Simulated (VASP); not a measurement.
Al3SbN2, 6 atoms in the cell. It takes space group P3m1 (No. 156, trigonal). Conventional cell: a = 3.091 Å, b = 3.091 Å, c = 11.485 Å, α = 90.00°, β = 90.00°, γ = 120.00°. N (site symmetry 3m) has 4 Al at 1.88 to 1.92 Å within 2.5 Å. Within 2.5 Å of N (site symmetry 3m) lie 4 Al at 1.89 to 1.91 Å. Within 3.6 Å of Sb (site symmetry 3m) lie 1 Al at 2.74 Å and 6 Sb at 3.09 Å. Within 2.5 Å of Al (site symmetry 3m) lie 4 N at 1.88 to 1.91 Å. Within 2.5 Å of Al (site symmetry 3m) lie 3 N at 1.89 Å. Within 2.5 Å of Al (site symmetry 3m) lie 1 N at 1.92 Å. 

| Property | Result |
| --- | --- |
| Program | VASP 6.6.1 |
| Task | single point |
| Functional | PBE |
| Potentials or basis | VASP PAW PBE potentials, release 64 (N, Sb, Al) |
| Cutoff | 600 eV |
| k mesh | 5 × 5 × 5 |
| Occupations | fermi-dirac, width 0.02 eV |
| Spin | no spin polarisation |
| Dipole correction | no |
| Further INCAR settings | ALGO = Normal; EDIFF = 1e-06; NBANDS = 21 |

Potentials or basis: VASP PAW PBE potentials, release 64 (N, Sb, Al).

Run with:

```sh
$ cat potpaw_PBE.64/N/POTCAR potpaw_PBE.64/Sb/POTCAR potpaw_PBE.64/Al/POTCAR > POTCAR
$ mpirun -np 1 vasp_std > vasp.out
```

Hardware: 1 thread of Intel Xeon 8481C (shared host).

Task: Estimate the wall time of this run.

Result: Wall time 53 s on 1 thread of Intel Xeon 8481C, on a shared host, peak memory 0.27 GiB. Counts: scf iterations 15, k points 19.
